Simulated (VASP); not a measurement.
# BaF2 (Frankdicksonite) (Fm-3m) in VASP: G0W0 quasiparticle levels with PBE

Aim: the G0W0 quasiparticle levels of BaF2 (Frankdicksonite) with PBE.

All numbers are computed with VASP 6.6.1; they aren't measurements. Logs are shortened: lines on timing, memory, paths and dates and some standing lists are left out, and cuts for length are marked.

## (1) The cell of the first run

The structure is cubic, space group Fm-3m (No. 225). Conventional cell: a = 6.194 Å, b = 6.194 Å, c = 6.194 Å, α = 90.00°, β = 90.00°, γ = 90.00°. Within 3.5 Å of Ba (site symmetry m-3m) lie 8 F at 2.68 Å. Within 3.5 Å of F (site symmetry -43m) lie 4 Ba at 2.68 Å and 6 F at 3.10 Å.

## (2) G0W0 quasiparticle levels, PBE

POSCAR

```
BaF2
1.0
    0.0000000000      3.0971612412      3.0971612412
    3.0971612412      0.0000000000      3.0971612412
    3.0971612412      3.0971612412      0.0000000000
Ba F
1 2
Direct
    0.0000000000      0.0000000000      0.0000000000
    0.2500000000      0.2500000000      0.2500000000
    0.7500000000      0.7500000000      0.7500000000
```

INCAR.step1

```
SYSTEM = BaF2
ALGO = Normal
EDIFF = 1E-8
ENCUT = 500
GGA = PE
ISMEAR = 0
LASPH = .True.
LCHARG = .False.
LREAL = .False.
LWAVE = .True.
NELM = 80
PREC = Accurate
SIGMA = 0.01
```

INCAR.step2

```
SYSTEM = BaF2
ALGO = Exact
EDIFF = 1E-8
ENCUT = 500
GGA = PE
ISMEAR = 0
ISTART = 1
LASPH = .True.
LCHARG = .False.
LOPTICS = .True.
LREAL = .False.
LWAVE = .True.
NBANDS = 91
NELM = 1
PREC = Accurate
SIGMA = 0.01
```

INCAR.step3

```
SYSTEM = BaF2
ALGO = EVGW0
EDIFF = 1E-8
ENCUT = 500
ENCUTGW = 150.0
GGA = PE
ISMEAR = 0
ISTART = 1
LASPH = .True.
LCHARG = .False.
LREAL = .False.
LWAVE = .False.
NBANDS = 91
NBANDSGW = 20
NELMGW = 1
NOMEGA = 48
PREC = Accurate
PRECFOCK = Fast
SIGMA = 0.01
```

KPOINTS

```
k-points
0
Gamma
  4 4 4
  0 0 0
```

Potentials or basis: VASP PAW PBE potentials, release 64 (Ba_sv_GW, F_GW).

Run with:

```
$ cat potpaw_PBE.64/Ba_sv_GW/POTCAR potpaw_PBE.64/F_GW/POTCAR > POTCAR
$ cp INCAR.step1 INCAR
$ mpirun -np 1 vasp_std > vasp.out
$ cp INCAR.step2 INCAR
$ mpirun -np 1 vasp_std > vasp.out
$ cp INCAR.step3 INCAR
$ mpirun -np 1 vasp_std > vasp.out
```

OUTCAR:

```text
SYSTEM = BaF2
   EDIFF = 1E-8
   ENCUT = 500
   ENCUTGW = 150.0
   GGA = PE
   ISMEAR = 0
   ISTART = 1
   LASPH = .True.
   LREAL = .False.
   NELMGW = 1
   PREC = Accurate
   PRECFOCK = Fast

 ion  position               nearest neighbor table
   1  0.000  0.000  0.000-
   2  0.250  0.250  0.250-
   3  0.750  0.750  0.750-

  LATTYP: Found a face centered cubic cell.
 ALAT       =     6.1943224824

  Lattice vectors:

 A1 = (   0.0000000000,   3.0971612412,   3.0971612412)
 A2 = (   3.0971612412,   0.0000000000,   3.0971612412)
 A3 = (   3.0971612412,   3.0971612412,   0.0000000000)

Analysis of symmetry for initial positions (statically):
=====================================================================
 Subroutine PRICEL returns:
 Original cell was already a primitive cell.

 Routine SETGRP: Setting up the symmetry group for a
 face centered cubic supercell.

 Subroutine GETGRP returns: Found 48 space group operations
 (whereof 48 operations were pure point group operations)
 out of a pool of 48 trial point group operations.

The static configuration has the point symmetry O_h .

Analysis of symmetry for dynamics (positions and initial velocities):
=====================================================================
 Subroutine PRICEL returns:
 Original cell was already a primitive cell.

 Routine SETGRP: Setting up the symmetry group for a
 face centered cubic supercell.

 Subroutine GETGRP returns: Found 48 space group operations
 (whereof 48 operations were pure point group operations)
 out of a pool of 48 trial point group operations.

The dynamic configuration has the point symmetry O_h .

 Subroutine INISYM returns: Found 48 space group operations
 (whereof 48 operations are pure point group operations),
 and found     1 'primitive' translations

----------------------------------------------------------------------------------------

                                     Primitive cell

  volume of cell :      59.4185

  direct lattice vectors                    reciprocal lattice vectors
     0.000000000  3.097161241  3.097161241    -0.161438156  0.161438156  0.161438156
     3.097161241  0.000000000  3.097161241     0.161438156 -0.161438156  0.161438156
     3.097161241  3.097161241  0.000000000     0.161438156  0.161438156 -0.161438156

  length of vectors
     4.380047432  4.380047432  4.380047432     0.279619089  0.279619089  0.279619089

  position of ions in fractional coordinates (direct lattice)
     0.000000000  0.000000000  0.000000000
     0.250000000  0.250000000  0.250000000
     0.750000000  0.750000000  0.750000000

  ion indices of the primitive-cell ions
   primitive index   ion index
                 1           1
                 2           2
                 3           3

----------------------------------------------------------------------------------------

 KPOINTS: k-points

Automatic generation of k-mesh.
 Grid dimensions read from file:
 generate k-points for:    4    4    4

 Generating k-lattice:

  Cartesian coordinates                     Fractional coordinates (reciprocal lattice)
    -0.040359539  0.040359539  0.040359539     0.250000000  0.000000000  0.000000000
     0.040359539 -0.040359539  0.040359539     0.000000000  0.250000000  0.000000000
     0.040359539  0.040359539 -0.040359539     0.000000000  0.000000000  0.250000000

  Length of vectors
     0.069904772  0.069904772  0.069904772

  Shift w.r.t. Gamma in fractional coordinates (k-lattice)
     0.000000000  0.000000000  0.000000000

 Subroutine IBZKPT returns following result:
 ===========================================

 Found      8 irreducible k-points:

 Following reciprocal coordinates:
            Coordinates               Weight
  0.000000  0.000000  0.000000      1.000000
  0.250000  0.000000  0.000000      8.000000
  0.500000  0.000000  0.000000      4.000000
  0.250000  0.250000  0.000000      6.000000
  0.500000  0.250000  0.000000     24.000000
 -0.250000  0.250000  0.000000     12.000000
  0.500000  0.500000  0.000000      3.000000
 -0.250000  0.500000  0.250000      6.000000
   k-points           NKPTS =      8   k-points in BZ     NKDIM =     64   number of bands    NBANDS=     91
   number of dos      NEDOS =    301   number of ions     NIONS =      3
   total plane-waves  NPLWV =  32768
   dimension x,y,z NGX =    32 NGY =   32 NGZ =   32
   dimension x,y,z NGXF=    64 NGYF=   64 NGZF=   64
   ions per type =               1   2
   NGX,Y,Z   is equivalent  to a cutoff of  12.15, 12.15, 12.15 a.u.
   NGXF,Y,Z  is equivalent  to a cutoff of  24.29, 24.29, 24.29 a.u.
 SYSTEM =  BaF2
   PREC   = accura    normal or accurate (medium, high low for compatibility)
   ISTART =      1    job   : 0-new  1-cont  2-samecut
   ICHARG =      0    charge: 1-file 2-atom 10-const
   ISPIN  =      1    spin polarized calculation?
   LNONCOLLINEAR =      F non collinear calculations
   LSORBIT =      F    spin-orbit coupling
   LASPH  =      T    aspherical Exc in radial PAW
   ENCUT  =  500.0 eV  36.75 Ry    6.06 a.u.   7.99  7.99  7.99*2*pi/ulx,y,z
   NELM   =     60;   NELMIN=  2; NELMDL=  0     # of ELM steps
   EDIFF  = 0.1E-07   stopping-criterion for ELM
   LREAL  =      F    real-space projection
   EDIFFG = 0.1E-06   stopping-criterion for IOM
   NSW    =      0    number of steps for IOM
   IBRION =     -1    ionic relax: 0-MD 1-quasi-New 2-CG
   NFREE  =      0    steps in history (QN), initial steepest desc. (CG)
   ISIF   =      0    stress and relaxation
   ISYM   =      3    0-nonsym 1-usesym 2-fastsym
   POTIM  = 0.5000    time-step for ionic-motion
   TEBEG  =    0.0;   TEEND  =   0.0 temperature during run
   PSTRESS=    0.0 pullay stress
   NELECT =      24.0000    total number of electrons
   NUPDOWN=      -1.0000    fix difference up-down
   EMIN   =  10.00;   EMAX   =-10.00  energy-range for DOS
   EFERMI =   0.00;   METHOD = LEGACY
   ISMEAR =     0;   SIGMA  =   0.01  broadening in eV -4-tet -1-fermi 0-gaus
   EFERMI_NEDOS =   21; number of points for ismear=-14 and -15
   IALGO  =     38    algorithm
   IMIX   =      4    mixing-type and parameters
     AMIX     =   0.40;   BMIX     =  1.00
     AMIX_MAG =   1.60;   BMIX_MAG =  1.00
  volume/ion in A,a.u.               =      19.81       133.66
  Fermi-wavevector in a.u.,A,eV,Ry     =   1.210147  2.286846 19.925127  1.464456
  Thomas-Fermi vector in A             =   2.345703
   LORBIT       =      0    0 simple, 1 ext, 2 COOP (PROOUT), +10 PAW based schemes
   GGA     = PE    functional components
   LHFCALC =     T    Hartree Fock is set to
   PRECFOCK=fast      Normal, Fast or Accurate (Low or Medium for compatibility)
   ENCUT4O =  -1.0   cutoff for four orbital integrals eV
   NKREDX  =     1    reduce k-point grid by
   NKREDY  =     1    reduce k-point grid by
   NKREDZ  =     1    reduce k-point grid by
   AEXX    =    1.0000 exact exchange contribution
   HFSCREEN=    0.0000 screening length (either q_TF or 0.3 A-1)
   HFSCREENC=   0.0000 screening length for correlation (either q_TF or 0.3 A-1)
   ENCUTFOCK=  -1.0 apply spherical cutoff to Coloumb kernel
   IVDW    =     0    specifies the selected vdW correction
   LEPSILON=     F    determine dielectric tensor
   LRPA    =     F    only Hartree local field effects (RPA)
   LRPAFORCE           =     F    calculate RPA forces
   ENCUTGW             = 150.0    cutoff for response function in eV
   ENCUTGWSOFT         = 120.0    soft cutoff for Coulomb kernel in GW response function in eV
   ENCUTLF             =  -1.0    cutoff for local field effects
   NELMGW              =     1    number of iterations in solving QP/BSE equation
   NELMHF              =     1    number of iterations in the inner HF iteration
   NKREDLFX            =     1    NKREDLFY  =   1   NKREDLFZ  =   1
 non-spin polarized calculation
 Gauss-broadening in eV      SIGMA  =   0.01
  energy-cutoff  :      500.00
  volume of cell :       59.42
 maximum number of plane-waves:      1540
  NGX = 18; NGY = 18; NGZ = 18
   NGX = 15   NGY = 15   NGZ = 15
 maximum number of plane-waves:       259
 NGX is ok and might be reduce to    18

 QP shifts <psi_nk| G(iteration)W_0 |psi_nk>: iteration 1
 for sc-GW calculations column KS-energies equals QP-energies in previous step
 and V_xc(KS)=  KS-energies - (<T + V_ion + V_H > + <T+V_H+V_ion>^1  + <V_x>^1)

 k-point   1 :       0.0000    0.0000    0.0000
  band No.  KS-energies  QP-energies   sigma(KS)   V_xc(KS)     V^pw_x(r,r')   Z            occupation Imag(sigma)

      1     -23.0132     -24.4913     -17.6328     -15.4714     -25.2571       0.6839       2.0000       1.1734
      2     -18.9692     -22.2188     -27.9412     -23.2283     -37.2832       0.6895       2.0000       0.7618
      3     -18.9018     -21.9998     -27.0666     -22.6107     -36.1260       0.6953       2.0000       0.7863
      4      -7.8444     -10.0312     -16.7194     -14.0798     -19.3058       0.8284       2.0000       0.1105
      5      -7.8444     -10.0312     -16.7194     -14.0798     -19.3058       0.8284       2.0000       0.1105
      6      -7.8444     -10.0312     -16.7194     -14.0798     -19.3058       0.8284       2.0000       0.1105
[... 12 lines left out ...]
     19      12.5622      17.3454      -7.3949     -13.1578      -2.7620       0.8300       0.0000      -0.1130
     20      12.5622      17.3454      -7.3949     -13.1578      -2.7620       0.8300       0.0000      -0.1130

 k-point   2 :       0.2500    0.0000    0.0000
  band No.  KS-energies  QP-energies   sigma(KS)   V_xc(KS)     V^pw_x(r,r')   Z            occupation Imag(sigma)

      1     -22.9063     -24.3430     -17.4922     -15.3965     -25.0082       0.6855       2.0000       1.1572
      2     -19.0589     -22.2376     -27.4581     -22.8415     -36.7197       0.6885       2.0000       0.7818
      3     -18.9995     -22.1913     -27.5314     -22.9166     -36.7739       0.6917       2.0000       0.7783
      4      -7.9381     -10.1399     -16.7779     -14.1081     -19.4584       0.8247       2.0000       0.1224
      5      -7.9280     -10.1254     -16.7199     -14.0600     -19.3765       0.8261       2.0000       0.1213
      6      -7.9280     -10.1254     -16.7199     -14.0600     -19.3765       0.8261       2.0000       0.1213
[... 12 lines left out ...]
     19      12.0971      15.9355      -7.0258     -11.5858      -2.7247       0.8417       0.0000      -0.1037
     20      12.8664      18.3499      -7.3189     -13.9342      -2.3856       0.8289       0.0000      -0.1146

 k-point   3 :       0.5000    0.0000    0.0000
  band No.  KS-energies  QP-energies   sigma(KS)   V_xc(KS)     V^pw_x(r,r')   Z            occupation Imag(sigma)

      1     -22.7905     -24.1874     -17.3090     -15.2959     -24.6965       0.6939       2.0000       1.1389
      2     -19.2122     -22.3723     -27.4530     -22.7824     -36.8121       0.6766       2.0000       0.7916
      3     -19.0411     -22.2384     -27.5550     -22.9179     -36.8252       0.6895       2.0000       0.7823
      4      -8.0143     -10.2267     -16.8434     -14.1491     -19.5971       0.8211       2.0000       0.1309
      5      -8.0072     -10.2099     -16.7195     -14.0411     -19.4390       0.8224       2.0000       0.1318
      6      -8.0072     -10.2099     -16.7195     -14.0411     -19.4390       0.8224       2.0000       0.1318
[... 12 lines left out ...]
     19      12.5835      17.8684      -7.5515     -13.9268      -2.7269       0.8290       0.0000      -0.1111
     20      12.5835      17.8684      -7.5515     -13.9268      -2.7269       0.8290       0.0000      -0.1111
[... 73 lines left out ...]
 k-point   7 :       0.5000    0.5000    0.0000
  band No.  KS-energies  QP-energies   sigma(KS)   V_xc(KS)     V^pw_x(r,r')   Z            occupation Imag(sigma)

      1     -22.7116     -24.0746     -17.1693     -15.2167     -24.4643       0.6981       2.0000       1.1277
      2     -19.2864     -22.4311     -27.3137     -22.6572     -36.6816       0.6753       2.0000       0.8010
      3     -19.0941     -22.3240     -27.7490     -23.0405     -37.1038       0.6860       2.0000       0.7811
      4      -8.2454     -10.4949     -16.6673     -13.9325     -19.5557       0.8226       2.0000       0.1634
      5      -8.2454     -10.4949     -16.6673     -13.9325     -19.5557       0.8226       2.0000       0.1634
      6      -7.6841      -9.8637     -16.9770     -14.3615     -19.5047       0.8333       2.0000       0.0955
[... 12 lines left out ...]
     19      12.3696      17.0592      -7.3504     -12.9832      -2.7549       0.8326       0.0000      -0.1094
     20      12.3696      17.0592      -7.3504     -12.9832      -2.7549       0.8326       0.0000      -0.1094

 k-point   8 :      -0.2500    0.5000    0.2500
  band No.  KS-energies  QP-energies   sigma(KS)   V_xc(KS)     V^pw_x(r,r')   Z            occupation Imag(sigma)

      1     -22.7114     -24.0753     -17.1691     -15.2169     -24.4644       0.6986       2.0000       1.1275
      2     -19.1928     -22.3796     -27.5238     -22.8417     -36.8842       0.6806       2.0000       0.7909
      3     -19.1928     -22.3796     -27.5238     -22.8417     -36.8842       0.6806       2.0000       0.7909
      4      -8.2622     -10.5174     -16.6469     -13.9062     -19.5495       0.8229       2.0000       0.1664
      5      -7.9639     -10.1698     -16.8388     -14.1622     -19.5568       0.8241       2.0000       0.1272
      6      -7.9639     -10.1698     -16.8388     -14.1622     -19.5568       0.8241       2.0000       0.1272
[... 12 lines left out ...]
     19      12.4576      17.4060      -7.4323     -13.3815      -2.7373       0.8318       0.0000      -0.1092
     20      12.9257      18.2788      -7.4468     -13.9055      -2.5578       0.8288       0.0000      -0.1157
```

It took 7.1 min on 1 thread of AMD EPYC 7R43 (Zen 3), shared host; peak memory 0.56 GiB.

What came out:

```
Band gap on the k mesh, mean-field level : 6.84 eV, indirect (least direct gap 6.94 eV)
Quasiparticle gap                        : 9.39 eV
Least direct quasiparticle gap           : 9.52 eV
```

Caveat: the k points lie up to 0.44 Å⁻¹ apart; bands, screening cutoff and mesh are small and nothing is extrapolated, so the quasiparticle values aren't converged; spin-orbit coupling is left out, which moves the levels of the heavy elements. A k mesh can miss the band edges.
